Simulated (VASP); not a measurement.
# NiGe3 (P4/mmm) in VASP: single point with PBE

Aim: the single point of NiGe3 with PBE.

Everything below comes from runs of VASP 6.6.1. Logs are shortened: lines on timing, memory, paths and dates and some standing lists are left out, and cuts for length are marked.

**1. The cell of the first run**

It takes space group P4/mmm (No. 123, tetragonal). Conventional cell: a = 4.011 Å, b = 4.011 Å, c = 3.970 Å, α = 90.00°, β = 90.00°, γ = 90.00°. Ni (site symmetry 4/mmm) has 12 Ge at 2.82 to 2.84 Å within 3.7 Å. Within 3.7 Å of Ge (site symmetry mmm) lie 4 Ni at 2.82 Å and 8 Ge at 2.82 to 2.84 Å. Within 3.7 Å of Ge (site symmetry 4/mmm) lie 8 Ge at 2.82 Å and 4 Ni at 2.84 Å.

The cell was generated, and may not be a known phase.

**2. Single point, PBE, collinear spin, ferromagnetic start**

Contents of INCAR:

```
  ALGO = Normal
  EDIFF = 1E-6
  ENCUT = 690
  GGA = PE
  GGA_COMPAT = F
  ISIF = 2
  ISMEAR = 0
  ISPIN = 2
  LASPH = T
  LCHARG = F
  LMAXMIX = 4
  LORBIT = 11
  LREAL = F
  LWAVE = F
  MAGMOM = 2 0 0 0
  NBANDS = 42
  NELM = 200
  PREC = Accurate
  SIGMA = 0.1
```

Contents of KPOINTS:

```
k-points
0
Gamma
  4 4 4
```

Contents of POSCAR:

```
NiGe3
1.0
    4.0109184200      0.0000000000      0.0000000000
    0.0000000000      4.0109184200      0.0000000000
    0.0000000000      0.0000000000      3.9696916700
Ni Ge
1 3
Direct
    0.0000000000      0.0000000000      0.0000000000
    0.0000000000      0.5000000000      0.5000000000
    0.5000000000      0.0000000000      0.5000000000
    0.5000000000      0.5000000000      0.0000000000
```

Potentials or basis: VASP PAW PBE potentials, release 64 (Ni_sv_GW, Ge_d).

Started as:

```
> cat potpaw_PBE.64/Ni_sv_GW/POTCAR potpaw_PBE.64/Ge_d/POTCAR > POTCAR
> mpirun -np 1 vasp_std > vasp.out
```

OUTCAR:

```text
EDIFF = 1E-6
   ENCUT = 690
   GGA = PE
   ISIF = 2
   ISMEAR = 0
   ISPIN = 2
   LASPH = T
   LORBIT = 11
   LREAL = F
   NELM = 200
   PREC = Accurate

 ion  position               nearest neighbor table
   1  0.000  0.000  0.000-
   2  0.000  0.500  0.500-   4 2.82   4 2.82   4 2.82   4 2.82   3 2.84   3 2.84   3 2.84   3 2.84

   3  0.500  0.000  0.500-   4 2.82   4 2.82   4 2.82   4 2.82   2 2.84   2 2.84   2 2.84   2 2.84

   4  0.500  0.500  0.000-   2 2.82   3 2.82   2 2.82   3 2.82   3 2.82   3 2.82   2 2.82   2 2.82

  LATTYP: Found a simple tetragonal cell.
 ALAT       =     4.0109184200
 C/A-ratio  =     0.9897213691

  Lattice vectors:

 A1 = (   4.0109184200,   0.0000000000,   0.0000000000)
 A2 = (   0.0000000000,   4.0109184200,   0.0000000000)
 A3 = (   0.0000000000,   0.0000000000,   3.9696916700)

Analysis of symmetry for initial positions (statically):
=====================================================================
 Subroutine PRICEL returns:
 Original cell was already a primitive cell.

 Routine SETGRP: Setting up the symmetry group for a
 simple tetragonal supercell.

 Subroutine GETGRP returns: Found 16 space group operations
 (whereof 16 operations were pure point group operations)
 out of a pool of 16 trial point group operations.

The static configuration has the point symmetry D_4h.

Analysis of symmetry for dynamics (positions and initial velocities):
=====================================================================
 Subroutine PRICEL returns:
 Original cell was already a primitive cell.

 Routine SETGRP: Setting up the symmetry group for a
 simple tetragonal supercell.

 Subroutine GETGRP returns: Found 16 space group operations
 (whereof 16 operations were pure point group operations)
 out of a pool of 16 trial point group operations.

The dynamic configuration has the point symmetry D_4h.

Analysis of structural, dynamic, and magnetic symmetry:
=====================================================================
 Subroutine PRICEL returns:
 Original cell was already a primitive cell.

 Routine SETGRP: Setting up the symmetry group for a
 simple tetragonal supercell.

 Subroutine GETGRP returns: Found 16 space group operations
[... 125 lines left out ...]
   GGA     = PE    functional components
   LHFCALC =     F    Hartree Fock is set to
   AEXX    =    0.0000 exact exchange contribution
   IVDW    =     0    specifies the selected vdW correction
   LEPSILON=     F    determine dielectric tensor
   LRPA    =     F    only Hartree local field effects (RPA)
 spin polarized calculation
 Gauss-broadening in eV      SIGMA  =   0.10
  energy-cutoff  :      690.00
  volume of cell :       63.86
 maximum number of plane-waves:      2645
 NGX is ok and might be reduce to    36

 number of electron      59.9999978 magnetization       0.0700235

 Free energy of the ion-electron system (eV)
  ---------------------------------------------------
  ext. energy  EPLUGINS =         0.00000000
  ---------------------------------------------------
  free energy    TOTEN  =       -18.80745289 eV

  energy without entropy =      -18.78290071  energy(sigma->0) =      -18.79517680

 E-fermi :   7.6383     XC(G=0): -12.0176

 val. band max:        7.6308286454   @ k =   0.2500   0.0000   0.5000
 cond. band min:       7.6522323446   @ k =   0.2500   0.0000   0.2500
 fundamental gap:      0.0214036992
 Fermi energy:         7.6382876361

 spin component 1

 k-point     1 :       0.0000    0.0000    0.0000
  band No.  band energies     occupation
      1     -95.0802      1.00000
      2     -55.5184      1.00000
      3     -55.5035      1.00000
      4     -55.5035      1.00000
      5     -17.2466      1.00000
      6     -17.2466      1.00000
[... 799 lines left out ...]
     41      21.7441      0.00000
     42      21.8542      0.00000
 Fermi energy:         7.6382876361

 spin component 2

 k-point     1 :       0.0000    0.0000    0.0000
  band No.  band energies     occupation
      1     -95.0333      1.00000
      2     -55.4709      1.00000
      3     -55.4588      1.00000
      4     -55.4588      1.00000
      5     -17.2448      1.00000
      6     -17.2448      1.00000
[... 799 lines left out ...]
     41      21.6999      0.00000
     42      21.7745      0.00000

------------------------ aborting loop because EDIFF is reached ----------------------------------------

  FORCE on cell =-STRESS in cart. coord.  units (eV):
  Direction    XX          YY          ZZ          XY          YZ          ZX
  --------------------------------------------------------------------------------------
  -------------------------------------------------------------------------------------
  Total        0.8232415      0.8232415      0.9651692      0.0000000      0.0000000     -0.0000000
  in kB       20.6534871     20.6534871     24.2141700      0.0000000      0.0000000     -0.0000000
  external PRESSURE =      21.8403814 kB  Pullay stress =       0.0000000 kB

 VOLUME and BASIS-vectors are now :
 -----------------------------------------------------------------------------
  energy-cutoff  :      690.00
  volume of cell :       63.86
      direct lattice vectors                 reciprocal lattice vectors
     4.010918420  0.000000000  0.000000000     0.249319456  0.000000000  0.000000000
     0.000000000  4.010918420  0.000000000     0.000000000  0.249319456  0.000000000
     0.000000000  0.000000000  3.969691670     0.000000000  0.000000000  0.251908733

 POSITION                                       TOTAL-FORCE (eV/Angst)
 -----------------------------------------------------------------------------------
      0.00000      0.00000      0.00000         0.000000      0.000000      0.000000
      0.00000      2.00546      1.98485         0.000000      0.000000      0.000000
      2.00546      0.00000      1.98485         0.000000      0.000000      0.000000
      2.00546      2.00546      0.00000         0.000000      0.000000      0.000000
 -----------------------------------------------------------------------------------
    total drift:                                0.000000      0.000000      0.000000

  FREE ENERGIE OF THE ION-ELECTRON SYSTEM (eV)
  ---------------------------------------------------
  free  energy   TOTEN  =       -18.8074528864 eV

  energy  without entropy=      -18.7829007130  energy(sigma->0) =      -18.79517680

 total charge

# of ion       s       p       d       f       tot
--------------------------------------------------
    1        2.182   6.141   7.954   0.002  16.278
    2        1.237   0.974  10.050   0.000  12.260
    3        1.237   0.974  10.050   0.000  12.260
    4        1.237   0.972  10.051   0.000  12.260
--------------------------------------------------
tot          5.892   9.060  38.105   0.002  53.059

 magnetization (x)

# of ion       s       p       d       f       tot
--------------------------------------------------
    1       -0.000   0.000   0.043   0.000   0.043
    2        0.000   0.005   0.001   0.000   0.006
    3        0.000   0.005   0.001   0.000   0.006
    4        0.000   0.006   0.001   0.000   0.007
--------------------------------------------------
tot          0.000   0.017   0.045   0.000   0.062
```

Wall time 4.5 min (1 thread of Intel Xeon Platinum 8259CL at 2.50GHz (Skylake/Cascade Lake), shared host); peak memory 0.31 GiB.

What came out:

- Free energy: -18.8075 eV
- Pressure: 2.2 GPa
- Net moment: 0.07 μB per cell
- Site moments: Ni +0.04; Ge +0.01 μB
- Valence electrons inside the program's atomic spheres: Ni 16.28; Ge 12.26

Caveat: the k points lie up to 0.40 Å⁻¹ apart; the moments typed at the start vanished in this run.
